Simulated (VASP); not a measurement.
# Hf3Pt in VASP: notebook, part 2 of 2

VASP 6.6.1.

## 3. Single point, PBE (atoms moved at random)

The input, INCAR:

```
PREC     = Accurate       # precision mode
ENCUT    = 520            # plane-wave cutoff, eV
EDIFF    = 1E-6           # SCF threshold, eV
ISMEAR   = -1             # smearing method
SIGMA    = 0.05           # smearing width, eV
LREAL    = False          # projectors in reciprocal space
LASPH    = True           # aspherical terms in the spheres
NELM     = 80             # most SCF steps
ALGO     = Fast           # electronic algorithm
ISIF     = 2              # what is computed and relaxed
LWAVE    = False          # write WAVECAR
LCHARG   = False          # write CHGCAR
GGA      = PE             # functional
NBANDS   = 50             # bands
```

The input, KPOINTS:

```
Automatic mesh
0
Gamma
  5 5 5
```

The input, POSCAR:

```
Hf3Pt
1.0
    5.9885540451      0.0000000000      0.0000000000
   -2.9942770225      5.1862399350      0.0000000000
    0.0000000000      0.0000000000      5.1395300000
Pt Hf
2 6
Direct
    0.3267030000      0.6672240000      0.7524740000
    0.6702620000      0.3350450000      0.2373820000
    0.1775480000      0.3497670000      0.2526070000
    0.1722490000      0.8227550000      0.2514620000
    0.6601070000      0.8205500000      0.2509200000
    0.8370530000      0.6646650000      0.7556550000
    0.8310180000      0.1675070000      0.7491890000
    0.3474830000      0.1766560000      0.7527510000
```

Potentials or basis: VASP PAW PBE potentials, release 64 (Pt, Hf_pv).

Started as:

```console
> cat potpaw_PBE.64/Pt/POTCAR potpaw_PBE.64/Hf_pv/POTCAR > POTCAR
> mpirun -np 1 vasp_std > vasp.out
```

OUTCAR:

```text
PREC = Accurate
   ENCUT = 520
   EDIFF = 1E-6
   ISMEAR = -1
   LREAL = False
   LASPH = True
   NELM = 80
   ISIF = 2
   GGA = PE

 ion  position               nearest neighbor table
   1  0.327  0.667  0.752-   6 2.92   7 2.98   8 2.99   8 3.00   7 3.01   4 3.03   4 3.04   3 3.05
                             3 3.05   6 3.06   5 3.09   5 3.11
   2  0.670  0.335  0.237-   5 2.94   4 2.97   3 3.00   3 3.00   8 3.00   6 3.01   4 3.03   7 3.03
                             5 3.05   8 3.13   7 3.13   6 3.17
   3  0.178  0.350  0.253-   4 2.85   5 2.86   2 3.00   2 3.00   1 3.05   1 3.05   7 3.12   8 3.12
                             8 3.13   5 3.13   4 3.14   7 3.15
   4  0.172  0.823  0.251-   3 2.85   5 2.93   2 2.97   1 3.03   2 3.03   1 3.04   5 3.06   6 3.09
                             6 3.12   3 3.14   8 3.15   8 3.16
   5  0.660  0.821  0.251-   3 2.86   4 2.93   2 2.94   2 3.05   4 3.06   6 3.08   1 3.09   1 3.11
                             6 3.12   7 3.13   3 3.13   7 3.14
   6  0.837  0.665  0.756-   1 2.92   8 2.93   7 2.96   2 3.01   7 3.03   8 3.06   1 3.06   5 3.08
                             4 3.09   5 3.12   4 3.12   2 3.17
   7  0.831  0.168  0.749-   8 2.92   6 2.96   1 2.98   1 3.01   6 3.03   2 3.03   8 3.07   3 3.12
                             5 3.13   2 3.13   5 3.14   3 3.15
   8  0.347  0.177  0.753-   7 2.92   6 2.93   1 2.99   2 3.00   1 3.00   6 3.06   7 3.07   3 3.12
                             3 3.13   2 3.13   4 3.15   4 3.16

  LATTYP: Found a hexagonal cell.
 ALAT       =     5.9885540451
 C/A-ratio  =     0.8582255351

  Lattice vectors:

 A1 = (   5.9885540451,   0.0000000000,   0.0000000000)
 A2 = (  -2.9942770225,   5.1862399350,   0.0000000000)
 A3 = (   0.0000000000,   0.0000000000,   5.1395300000)

Analysis of symmetry for initial positions (statically):
=====================================================================
 Subroutine PRICEL returns:
 Original cell was already a primitive cell.

 Routine SETGRP: Setting up the symmetry group for a
 hexagonal supercell.

 Subroutine GETGRP returns: Found  1 space group operations
 (whereof  1 operations were pure point group operations)
[... 156 lines left out ...]
   IVDW    =     0    specifies the selected vdW correction
   LEPSILON=     F    determine dielectric tensor
   LRPA    =     F    only Hartree local field effects (RPA)
 non-spin polarized calculation
 RMM-DIIS sequential band-by-band and
  energy-cutoff  :      520.00
  volume of cell :      159.62
 maximum number of plane-waves:      4331
 NGX is ok and might be reduce to    48
   NGX = 23   NGY = 23   NGZ = 19

 number of electron      80.0000004 magnetization

 Free energy of the ion-electron system (eV)
  ---------------------------------------------------
  ext. energy  EPLUGINS =         0.00000000
  ---------------------------------------------------
  free energy    TOTEN  =       -74.81347966 eV

  energy without entropy =      -74.74393553  energy(sigma->0) =      -74.77870760

 E-fermi :   6.1853     XC(G=0): -11.8377

 val. band max:        6.1824932253   @ k =  -0.2000   0.4000   0.4000
 cond. band min:       6.1996820708   @ k =  -0.4000   0.2000   0.4000
 fundamental gap:      0.0171888455
 Fermi energy:         6.1852564295

 k-point     1 :       0.0000    0.0000    0.0000
  band No.  band energies     occupation
      1     -24.8702      2.00000
      2     -24.7243      2.00000
      3     -24.6688      2.00000
      4     -24.5437      2.00000
      5     -24.5350      2.00000
      6     -24.4825      2.00000
[... 1261 lines left out ...]
     49       8.1710      0.00000
     50       8.5898      0.00000

 [... further k-points ...]

------------------------ aborting loop because EDIFF is reached ----------------------------------------

  FORCE on cell =-STRESS in cart. coord.  units (eV):
  Direction    XX          YY          ZZ          XY          YZ          ZX
  --------------------------------------------------------------------------------------
  -------------------------------------------------------------------------------------
  Total       -0.2292661     -0.1162224     -0.3746816      0.2018331      0.0641045     -0.1297431
  in kB       -2.3011894     -1.1665472     -3.7607548      2.0258389      0.6434296     -1.3022571
  external PRESSURE =      -2.4094971 kB  Pullay stress =       0.0000000 kB

 VOLUME and BASIS-vectors are now :
 -----------------------------------------------------------------------------
  energy-cutoff  :      520.00
  volume of cell :      159.62
      direct lattice vectors                 reciprocal lattice vectors
     5.988554045  0.000000000  0.000000000     0.166985218  0.096408960  0.000000000
    -2.994277022  5.186239935  0.000000000     0.000000000  0.192817921  0.000000000
     0.000000000  0.000000000  5.139530000     0.000000000  0.000000000  0.194570321

 POSITION                                       TOTAL-FORCE (eV/Angst)
 -----------------------------------------------------------------------------------
     -0.04137      3.46038      3.86736         0.209234     -0.027764     -0.149007
      3.01068      1.73762      1.22003        -0.042536     -0.121334      0.410744
      0.01596      1.81398      1.29828        -0.093402     -0.709108     -0.080300
     -1.43203      4.26700      1.29240        -0.065934      0.462201      0.082433
      1.49613      4.25557      1.28961         0.080752      0.420468      0.035214
      3.02255      3.44711      3.88371         0.060483     -0.357911     -0.244050
      4.47503      0.86873      3.85048        -0.338219      0.199308      0.023397
      1.55196      0.91618      3.86879         0.189622      0.134141     -0.078432
 -----------------------------------------------------------------------------------
    total drift:                                0.000055     -0.000102     -0.000132

  FREE ENERGIE OF THE ION-ELECTRON SYSTEM (eV)
  ---------------------------------------------------
  free  energy   TOTEN  =       -74.8134796585 eV

  energy  without entropy=      -74.7439355329  energy(sigma->0) =      -74.77870760
```

OSZICAR:

```text
N       E                     dE             d eps       ncg     rms          rms(c)
DAV:   1     0.412933878537E+03    0.41293E+03   -0.43094E+04  6340   0.155E+03
DAV:   2    -0.488434370259E+02   -0.46178E+03   -0.43964E+03  6962   0.390E+02
DAV:   3    -0.776518646217E+02   -0.28808E+02   -0.26800E+02  8368   0.608E+01
DAV:   4    -0.785062487763E+02   -0.85438E+00   -0.83163E+00  7686   0.101E+01
DAV:   5    -0.785257955685E+02   -0.19547E-01   -0.19468E-01  7704   0.145E+00    0.121E+02
RMM:   6    -0.758088775562E+02    0.27169E+01   -0.94268E+00  6304   0.108E+01    0.657E+01
RMM:   7    -0.756969086895E+02    0.11197E+00   -0.78062E+00  6719   0.960E+00    0.202E+01
RMM:   8    -0.748277212895E+02    0.86919E+00   -0.34702E+00  6448   0.709E+00    0.296E+00
RMM:   9    -0.748139159645E+02    0.13805E-01   -0.40519E-01  8604   0.196E+00    0.204E+00
RMM:  10    -0.748141377573E+02   -0.22179E-03   -0.88326E-02  8883   0.802E-01    0.923E-01
RMM:  11    -0.748134929041E+02    0.64485E-03   -0.10766E-02  8371   0.301E-01    0.374E-01
RMM:  12    -0.748134074867E+02    0.85417E-04   -0.28911E-03  7998   0.171E-01    0.165E-01
RMM:  13    -0.748134923554E+02   -0.84869E-04   -0.94944E-04 10047   0.890E-02    0.838E-02
RMM:  14    -0.748134759670E+02    0.16388E-04   -0.21403E-04  8285   0.477E-02    0.223E-02
RMM:  15    -0.748134802917E+02   -0.43248E-05   -0.61988E-05  9319   0.198E-02    0.187E-02
RMM:  16    -0.748134796585E+02    0.63323E-06   -0.85843E-06  6798   0.837E-03
   1 F= -.74813480E+02 E0= -.74778708E+02  d E =-.695441E-01
```

stdout:

```text
POSCAR found type information on POSCAR PtHf
 POSCAR found :  2 types and       8 ions
 scaLAPACK will be used
 LDA part: xc-table for (Slater+PW92), standard interpolation
 POSCAR, INCAR and KPOINTS ok, starting setup
 FFT: planning ... GRIDC
 FFT: planning ... GRID_SOFT
 FFT: planning ... GRID
 WAVECAR not read
 entering main loop
```

Wall time 23 min (1 thread of Oxide Virtual Turin-like, shared host); peak memory 0.51 GiB.

What came out:

```
Free energy            : -74.8135 eV
Pressure               : -0.2 GPa
Largest force          : 0.720 eV/Å
Band gap on the k mesh : zero (bands 40 and 41 overlap by 0.36 eV)
```

Forces on the atoms (eV/Å):
```
Pt   0.209 -0.028 -0.149
Pt  -0.043 -0.121  0.411
Hf  -0.093 -0.709 -0.080
Hf  -0.066  0.462  0.082
Hf   0.081  0.420  0.035
Hf   0.060 -0.358 -0.244
Hf  -0.338  0.199  0.023
Hf   0.190  0.134 -0.078
```

Levels at points of the mesh, in eV from the Fermi level:
```csv
k point,band 37,band 38,band 39,band 40,band 41,band 42,band 43,band 44
"(0.00, 0.00, 0.00)",-0.66,-0.02,0.08,0.09,0.11,0.38,0.89,0.92
```

Caveat: the cell differs from its parent crystal (atoms moved at random); spin-orbit coupling is left out, which moves the levels of the heavy elements.
